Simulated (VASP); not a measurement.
# Ir4Pt (P6/mmm) in VASP: notebook

The runs below take Ir4Pt through relaxation of cell and atoms, single point, with PBE.

Everything below comes from runs of VASP 6.6.1. Logs are shortened: lines on timing, memory, paths and dates and some standing lists are left out, and cuts for length are marked.

## Step 1: The cell of the first run

Symmetry: P6/mmm, No. 191, hexagonal system. Conventional cell: a = 3.971 Å, b = 3.971 Å, c = 5.992 Å, α = 90.00°, β = 90.00°, γ = 120.00°. Within 3.0 Å of Ir (site symmetry -6m2) lie 5 Ir at 2.29 to 3.00 Å. Ir (site symmetry -6m2) has 3 Pt at 2.29 Å and 5 Ir at 2.29 to 3.00 Å within 3.0 Å. Within 3.0 Å of Pt (site symmetry 6/mmm) lie 6 Ir at 2.29 Å.

The cell was generated, and may not be a known phase.

## Step 2: Relaxation of cell and atoms, PBE

Input file INCAR:

```
PREC = Accurate
ENCUT = 500
EDIFF = 1E-7
ISMEAR = 0
SIGMA = 0.2
LREAL = False
LASPH = True
NELM = 120
ALGO = Normal
ISIF = 3
LWAVE = False
LCHARG = False
GGA = PE
IBRION = 2
NSW = 36
EDIFFG = -0.08
GGA_COMPAT = False
NELMIN = 4
```

Input file KPOINTS:

```
regular mesh
0
Gamma
  5 5 3
```

Input file POSCAR:

```
Ir4Pt
1.0
    3.9712800600      0.0000000000      0.0000000000
   -1.9856400300      3.4392294200      0.0000000000
    0.0000000000      0.0000000000      5.9916165200
Ir Pt
4 1
Direct
    0.3333333300      0.6666666700      0.0000000000
    0.6666666700      0.3333333300      0.0000000000
    0.3333333300      0.6666666700      0.5000000000
    0.6666666700      0.3333333300      0.5000000000
    0.0000000000      0.0000000000      0.5000000000
```

Potentials or basis: VASP PAW PBE potentials, release 64 (Ir, Pt).

Started as:

```sh
$ cat potpaw_PBE.64/Ir/POTCAR potpaw_PBE.64/Pt/POTCAR > POTCAR
$ mpirun -np 1 vasp_std > vasp.out
```

OUTCAR:

```text
PREC = Accurate
   ENCUT = 500
   EDIFF = 1E-7
   ISMEAR = 0
   LREAL = False
   LASPH = True
   NELM = 120
   ISIF = 3
   GGA = PE
   IBRION = 2
   NSW = 36
   EDIFFG = -0.08
   NELMIN = 4

 ion  position               nearest neighbor table
   1  0.333  0.667  0.000-   2 2.29   2 2.29   2 2.29   3 3.00   3 3.00
   2  0.667  0.333  0.000-   1 2.29   1 2.29   1 2.29   4 3.00   4 3.00
   3  0.333  0.667  0.500-   5 2.29   4 2.29   4 2.29   5 2.29   5 2.29   4 2.29   1 3.00   1 3.00

   4  0.667  0.333  0.500-   3 2.29   5 2.29   3 2.29   5 2.29   5 2.29   3 2.29   2 3.00   2 3.00

   5  0.000  0.000  0.500-   3 2.29   4 2.29   4 2.29   3 2.29   4 2.29   3 2.29

  LATTYP: Found a hexagonal cell.
 ALAT       =     3.9712800600
 C/A-ratio  =     1.5087368379

  Lattice vectors:

 A1 = (   3.9712800600,   0.0000000000,   0.0000000000)
 A2 = (  -1.9856400300,   3.4392294200,   0.0000000000)
 A3 = (   0.0000000000,   0.0000000000,   5.9916165200)

Analysis of symmetry for initial positions (statically):
=====================================================================
 Subroutine PRICEL returns:
 Original cell was already a primitive cell.

 Routine SETGRP: Setting up the symmetry group for a
 hexagonal supercell.

 Subroutine GETGRP returns: Found 24 space group operations
 (whereof 24 operations were pure point group operations)
 out of a pool of 24 trial point group operations.

The static configuration has the point symmetry D_6h.

Analysis of symmetry for dynamics (positions and initial velocities):
=====================================================================
 Subroutine PRICEL returns:
 Original cell was already a primitive cell.

 Routine SETGRP: Setting up the symmetry group for a
 hexagonal supercell.

 Subroutine GETGRP returns: Found 24 space group operations
 (whereof 24 operations were pure point group operations)
 out of a pool of 24 trial point group operations.

The dynamic configuration has the point symmetry D_6h.

 Subroutine INISYM returns: Found 24 space group operations
 (whereof 24 operations are pure point group operations),
 and found     1 'primitive' translations

----------------------------------------------------------------------------------------

                                     Primitive cell

  volume of cell :      81.8344

  direct lattice vectors                    reciprocal lattice vectors
     3.971280060  0.000000000  0.000000000     0.251807978  0.145381403  0.000000000
    -1.985640030  3.439229420  0.000000000     0.000000000  0.290762807  0.000000000
     0.000000000  0.000000000  5.991616520     0.000000000  0.000000000  0.166899867

  length of vectors
     3.971280060  3.971280062  5.991616520     0.290762807  0.290762807  0.166899867

  position of ions in fractional coordinates (direct lattice)
     0.333333330  0.666666670  0.000000000
     0.666666670  0.333333330  0.000000000
     0.333333330  0.666666670  0.500000000
     0.666666670  0.333333330  0.500000000
     0.000000000  0.000000000  0.500000000

  ion indices of the primitive-cell ions
   primitive index   ion index
                 1           1
                 2           2
                 3           3
                 4           4
                 5           5

----------------------------------------------------------------------------------------

 KPOINTS: regular mesh

Automatic generation of k-mesh.
 Grid dimensions read from file:
 generate k-points for:    5    5    3

 Generating k-lattice:

  Cartesian coordinates                     Fractional coordinates (reciprocal lattice)
     0.050361596  0.029076281  0.000000000     0.200000000 -0.000000000  0.000000000
     0.000000000  0.058152561  0.000000000     0.000000000  0.200000000  0.000000000
     0.000000000  0.000000000  0.055633289     0.000000000  0.000000000  0.333333333

  Length of vectors
     0.058152561  0.058152561  0.055633289

  Shift w.r.t. Gamma in fractional coordinates (k-lattice)
     0.000000000  0.000000000  0.000000000

 Subroutine IBZKPT returns following result:
 ===========================================

 Found     10 irreducible k-points:

 Following reciprocal coordinates:
            Coordinates               Weight
  0.000000  0.000000  0.000000      1.000000
  0.200000 -0.000000  0.000000      6.000000
  0.400000  0.000000  0.000000      6.000000
  0.200000  0.200000  0.000000      6.000000
  0.400000  0.200000  0.000000      6.000000
  0.000000  0.000000  0.333333      2.000000
  0.200000 -0.000000  0.333333     12.000000
  0.400000  0.000000  0.333333     12.000000
  0.200000  0.200000  0.333333     12.000000
  0.400000  0.200000  0.333333     12.000000
   k-points           NKPTS =     10   k-points in BZ     NKDIM =     10   number of bands    NBANDS=     27
   number of dos      NEDOS =    301   number of ions     NIONS =      5
   total plane-waves  NPLWV =  43200
   dimension x,y,z NGX =    30 NGY =   30 NGZ =   48
   dimension x,y,z NGXF=    60 NGYF=   60 NGZF=   96
   ions per type =               4   1
   NGX,Y,Z   is equivalent  to a cutoff of  12.56, 12.56, 13.32 a.u.
   NGXF,Y,Z  is equivalent  to a cutoff of  25.12, 25.12, 26.64 a.u.
 SYSTEM =  unknown system
   PREC   = accura    normal or accurate (medium, high low for compatibility)
   ISTART =      0    job   : 0-new  1-cont  2-samecut
   ICHARG =      2    charge: 1-file 2-atom 10-const
   ISPIN  =      1    spin polarized calculation?
   LNONCOLLINEAR =      F non collinear calculations
   LSORBIT =      F    spin-orbit coupling
   LASPH  =      T    aspherical Exc in radial PAW
   ENCUT  =  500.0 eV  36.75 Ry    6.06 a.u.   7.24  7.24 10.92*2*pi/ulx,y,z
   NELM   =    120;   NELMIN=  4; NELMDL= -5     # of ELM steps
   EDIFF  = 0.1E-06   stopping-criterion for ELM
   LREAL  =      F    real-space projection
   EDIFFG = -.8E-01   stopping-criterion for IOM
   NSW    =     36    number of steps for IOM
   IBRION =      2    ionic relax: 0-MD 1-quasi-New 2-CG
   NFREE  =      1    steps in history (QN), initial steepest desc. (CG)
   ISIF   =      3    stress and relaxation
   ISYM   =      2    0-nonsym 1-usesym 2-fastsym
   POTIM  = 0.5000    time-step for ionic-motion
   TEBEG  =    0.0;   TEEND  =   0.0 temperature during run
   PSTRESS=    0.0 pullay stress
   NELECT =      46.0000    total number of electrons
   NUPDOWN=      -1.0000    fix difference up-down
   EMIN   =  10.00;   EMAX   =-10.00  energy-range for DOS
   EFERMI =   0.00;   METHOD = LEGACY
   ISMEAR =     0;   SIGMA  =   0.20  broadening in eV -4-tet -1-fermi 0-gaus
   EFERMI_NEDOS =   21; number of points for ismear=-14 and -15
   IALGO  =     38    algorithm
   IMIX   =      4    mixing-type and parameters
     AMIX     =   0.40;   BMIX     =  1.00
     AMIX_MAG =   1.60;   BMIX_MAG =  1.00
  volume/ion in A,a.u.               =      16.37       110.45
  Fermi-wavevector in a.u.,A,eV,Ry     =   1.351084  2.553178 24.836440  1.825427
  Thomas-Fermi vector in A             =   2.478535
   LORBIT       =      0    0 simple, 1 ext, 2 COOP (PROOUT), +10 PAW based schemes
   GGA     = PE    functional components
   LHFCALC =     F    Hartree Fock is set to
   AEXX    =    0.0000 exact exchange contribution
   IVDW    =     0    specifies the selected vdW correction
   LEPSILON=     F    determine dielectric tensor
   LRPA    =     F    only Hartree local field effects (RPA)
 conjugate gradient relaxation of ions
 non-spin polarized calculation
 Gauss-broadening in eV      SIGMA  =   0.20
  energy-cutoff  :      500.00
  volume of cell :       81.83
 maximum number of plane-waves:      2094
 NGX is ok and might be reduce to    30

--------------------------------------- Ionic step        1  -------------------------------------------

 number of electron      46.0000007 magnetization

 Free energy of the ion-electron system (eV)
  ---------------------------------------------------
  ext. energy  EPLUGINS =         0.00000000
  ---------------------------------------------------
  free energy    TOTEN  =       -28.57306388 eV

  energy without entropy =      -28.42758731  energy(sigma->0) =      -28.50032559

------------------------ aborting loop because EDIFF is reached ----------------------------------------

  FORCE on cell =-STRESS in cart. coord.  units (eV):
  Direction    XX          YY          ZZ          XY          YZ          ZX
  --------------------------------------------------------------------------------------
  -------------------------------------------------------------------------------------
  Total       70.4835254     70.4835255     -4.6493180     -0.0000000      0.0000000      0.0000000
  in kB     1379.9473881   1379.9473901    -91.0257285     -0.0000000      0.0000000      0.0000000
  external PRESSURE =     889.6230166 kB  Pullay stress =       0.0000000 kB
[... 1022 lines left out ...]
     26       4.7030      0.00003
     27       4.7254      0.00001

[... ionic steps 4 to 10 ...]

--------------------------------------- Ionic step       11  -------------------------------------------

 number of electron      45.9999991 magnetization

------------------------ aborting loop because EDIFF is reached ----------------------------------------

  FORCE on cell =-STRESS in cart. coord.  units (eV):
  Direction    XX          YY          ZZ          XY          YZ          ZX
  --------------------------------------------------------------------------------------
  -------------------------------------------------------------------------------------
  Total        1.7770180      1.7770180      0.2303776     -0.0000000      0.0000000      0.0000000
  in kB       31.6485739     31.6485740      4.1030094     -0.0000000      0.0000000      0.0000000
  external PRESSURE =      22.4667191 kB  Pullay stress =       0.0000000 kB
[... 63 lines left out ...]
  energy  without entropy=      -36.6834900647  energy(sigma->0) =      -36.77145658

--------------------------------------- Ionic step       13  -------------------------------------------

 number of electron      45.9999993 magnetization

 Free energy of the ion-electron system (eV)
  ---------------------------------------------------
  ext. energy  EPLUGINS =         0.00000000
  ---------------------------------------------------
  free energy    TOTEN  =       -36.89492108 eV

  energy without entropy =      -36.72691966  energy(sigma->0) =      -36.81092037

 E-fermi :   6.9341     XC(G=0): -12.2433

 val. band max:        6.9069427244   @ k =   0.2000   0.2000   0.3333
 cond. band min:       6.9514107363   @ k =   0.4000   0.2000   0.0000
 fundamental gap:      0.0444680119
 Fermi energy:         6.9340634424

 k-point     1 :       0.0000    0.0000    0.0000
  band No.  band energies     occupation
      1      -2.1788      2.00000
      2       0.5259      2.00000
      3       1.9458      2.00000
      4       1.9458      2.00000
      5       1.9509      2.00000
      6       2.0493      2.00000
[... 321 lines left out ...]
  FREE ENERGIE OF THE ION-ELECTRON SYSTEM (eV)
  ---------------------------------------------------
  free  energy   TOTEN  =       -36.8949210840 eV

  energy  without entropy=      -36.7269196573  energy(sigma->0) =      -36.81092037

 reached required accuracy - stopping structural energy minimisation
```

It took 7.9 min on 1 thread of Intel Xeon 8481C, shared host; peak memory 0.22 GiB.

What came out:

```yaml
Free_energy: -36.8949 eV
Relaxed_volume: 18.15 Å³/atom
Relaxed_cell: a = 4.508 Å, b = 4.508 Å, c = 5.155 Å, α = 90.00°, β = 90.00°, γ = 120.00°
Space_group_after_relaxing_to_0.1_Å: P6/mmm (No. 191)
Pressure_after_relaxing: 0.1 GPa
Band_gap_on_the_k_mesh: zero (bands 23 and 24 overlap by 1.21 eV)
```

Final structure:
```yaml
crystal:
  lattice:
    - [4.50794, 0.00000, 0.00000]
    - [-2.25397, 3.90399, 0.00000]
    - [0.00000, 0.00000, 5.15525]
  atoms:
    - { symbol: Ir, position: [0.33333, 0.66667, 0.00000] }
    - { symbol: Ir, position: [0.66667, 0.33333, 0.00000] }
    - { symbol: Ir, position: [0.33333, 0.66667, 0.50000] }
    - { symbol: Ir, position: [0.66667, 0.33333, 0.50000] }
    - { symbol: Pt, position: [0.00000, 0.00000, 0.50000] }
```

Levels at points of the mesh, in eV from the Fermi level:
| k point | band 21 | band 22 | band 23 | band 24 | band 25 | band 26 |
| --- | --- | --- | --- | --- | --- | --- |
| (0.00, 0.00, 0.00) | -0.81 | -0.78 | -0.78 | -0.55 | 0.96 | 0.96 |

Caveat: the k points lie up to 0.41 Å⁻¹ apart in the final cell, too coarse for converged energies and pressures of a metal; the highest band is partly filled, so the run has too few bands; spin-orbit coupling is left out, which moves the levels of the heavy elements.

## Step 3: Single point, PBE

This run uses another cell than the first one, of 17.26 Å³/atom.

Input file INCAR:

```
SYSTEM = Ir4Pt
  PREC = Accurate
  ENCUT = 500
  EDIFF = 1E-6
  ISMEAR = 0
  SIGMA = 0.1
  LREAL = .FALSE.
  LASPH = .TRUE.
  NELM = 120
  ALGO = Normal
  ISIF = 2
  LWAVE = .FALSE.
  LCHARG = .TRUE.
  GGA = PE
  LELF = .TRUE.
  LVHAR = .TRUE.
  NBANDS = 31
  GGA_COMPAT = .FALSE.
```

Input file KPOINTS:

```
regular mesh
0
G
  6 6 4
  0 0 0
```

Input file POSCAR:

```
Ir4Pt
1.0
    4.3080750039      0.0000000000      0.0000000000
   -2.1540375019      3.7309023948      0.0000000000
    0.0000000000      0.0000000000      5.3682418545
Ir Pt
4 1
Direct
    0.3333333333      0.6666666667      0.7708842171
    0.6666666667      0.3333333333      0.2291157829
    0.3333333333      0.6666666667      0.2291157829
    0.6666666667      0.3333333333      0.7708842171
    0.0000000000      0.0000000000      0.5000000000
```

Potentials or basis: VASP PAW PBE potentials, release 64 (Ir, Pt).

Started as:

```sh
$ cat potpaw_PBE.64/Ir/POTCAR potpaw_PBE.64/Pt/POTCAR > POTCAR
$ mpirun -np 1 vasp_std > vasp.out
```

Run time: 48 s. Hardware: 1 thread of Intel Xeon 8481C, shared host; peak memory 0.22 GiB.

The run converged. Its results:

```yaml
Free_energy: -38.9608 eV
Pressure: -0.5 GPa
Largest_force: 0.224 eV/Å
Band_gap_on_the_k_mesh: zero (bands 23 and 24 overlap by 0.55 eV)
```

Forces in eV/Å, atoms in the order of the input:
```
Ir   0.000  0.000 -0.224
Ir   0.000  0.000  0.224
Ir   0.000  0.000  0.224
Ir   0.000  0.000 -0.224
Pt   0.000  0.000  0.000
```

Stress tensor (GPa, compression positive):
```
-0.18  0.00  0.00
 0.00 -0.18  0.00
 0.00  0.00 -1.16
```

Levels at points of the mesh, in eV from the Fermi level:
| k point | band 20 | band 21 | band 22 | band 23 | band 24 | band 25 | band 26 | band 27 |
| --- | --- | --- | --- | --- | --- | --- | --- | --- |
| (0.00, 0.00, 0.00) | -1.71 | -1.71 | -0.50 | -0.38 | -0.38 | 1.02 | 1.02 | 2.48 |
| (0.50, 0.00, 0.00) | -0.87 | -0.50 | 0.09 | 0.09 | 0.72 | 0.78 | 1.04 | 1.08 |
| (0.00, 0.00, 0.50) | -1.31 | -0.98 | -0.57 | -0.57 | -0.46 | -0.46 | 0.31 | 0.31 |
| (0.50, 0.00, 0.50) | -1.16 | -1.04 | -0.55 | -0.52 | -0.18 | 0.39 | 0.58 | 1.04 |

Caveat: spin-orbit coupling is left out, which moves the levels of the heavy elements.

The gap in the log of VASP goes by the Fermi energy; the results here count the filled bands.